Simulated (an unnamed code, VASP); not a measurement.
TiSi2: VASP beside the unnamed code

INCAR

```
ALGO = Normal ; EDIFF = 1E-7
ENCUT = 520 ; GGA = PE
ISIF = 2 ; ISMEAR = -1
LASPH = True ; LCHARG = True
LELF = True ; LREAL = False
LVHAR = True ; LWAVE = False
NBANDS = 29 ; NELM = 60
PREC = Accurate ; SIGMA = 0.08
```

Contents of KPOINTS:

```
k-points
0
Gamma
  8 8 8
```

The input POSCAR:

```
TiSi2
1.0
    0.0000000000      4.0768200000      4.2615000000
    2.3626350000      0.0000000000      4.2615000000
    2.3626350000      4.0768200000      0.0000000000
Ti Si
2 4
Direct
    0.7500000000      0.7500000000      0.7500000000
    0.5000000000      0.5000000000      0.5000000000
    0.0830000000      0.4170000000      0.0830000000
    0.4170000000      0.0830000000      0.4170000000
    0.1670000000      0.8330000000      0.1670000000
    0.8330000000      0.1670000000      0.8330000000
```

Input for the unnamed code:

```yaml
crystal:
  lattice:
    - [0.0, 4.07682, 4.2615]
    - [2.362635, 0.0, 4.2615]
    - [2.362635, 4.07682, 0.0]
  atoms:
    - { symbol: Ti, position: [0.75, 0.75, 0.75] }
    - { symbol: Ti, position: [0.5, 0.5, 0.5] }
    - { symbol: Si, position: [0.083, 0.417, 0.083] }
    - { symbol: Si, position: [0.417, 0.083, 0.417] }
    - { symbol: Si, position: [0.167, 0.833, 0.167] }
    - { symbol: Si, position: [0.833, 0.167, 0.833] }
kpoints:
  mp_grid: { grid: [8, 8, 8] }
  band_path:
    path:
      - [0.0, 0.0, 0.0]
      - [0.5, 0.0, 0.5]
      - [1.0, 0.5, 0.5]
      - [0.5, 0.5, 0.0]
      - [0.0, 0.0, 0.0]
      - [0.0, 0.4108071396, 0.4108071396]
      - [1.0, 0.5891928604, 0.5891928604]
      - [1.0, 0.5, 0.5]
      - [0.5, 0.0, 0.5]
    npoints: 5
scf:
  occupations: { method: fermi_dirac, width: 0.08 }
hamiltonian:
  xc: pbe
  pseudopotentials: { kind: all_electron, lapw: { basis_error: 0.0005 } }
output:
  forces: true
  stress: true
  eigenvalues: true
```

Change from the starting cell: equal xx and yy strain of -1 %.

Alike in both runs: task single point; functional PBE; k mesh 8 × 8 × 8; occupations fermi-dirac, width 0.08 eV; no spin polarisation.

```csv
,VASP,unnamed code
version,VASP 6.6.1,unnamed code
potentials or method,"VASP PAW PBE potentials, release 64 (Ti_sv, Si), cutoff 520 eV","all-electron LAPW, scalar-relativistic"
```

The unnamed code gave:

```
pressure (GPa)                                                : 5.3
traceless stress, the component that is largest in VASP (GPa) : -2.12
rms of the force components (eV/Å)                            : 0.105
```

**Question.** What did VASP give for the same quantities?

**Answer.** Pressure (GPa): 5.2; traceless stress, the component that is largest in VASP (GPa): -2.11; rms of the force components (eV/Å): 0.106.

Atom by atom the forces differ by 0.000 eV/Å (rms over components). The unnamed code ran all-electron here, and VASP with PAW potentials.

How long it took:

- unnamed code: 48 s of wall time on 2 threads of an Arm Neoverse V2, started by `dft run input.yaml --threads 2 --pin off --max-ram 6144MiB --backend cpu --events-out ev --progress --plain --runs-dir out`.

Each time is that of a single run on a shared host, so it is rough. A run may also have computed things that aren't shown. The unnamed code was a development build.
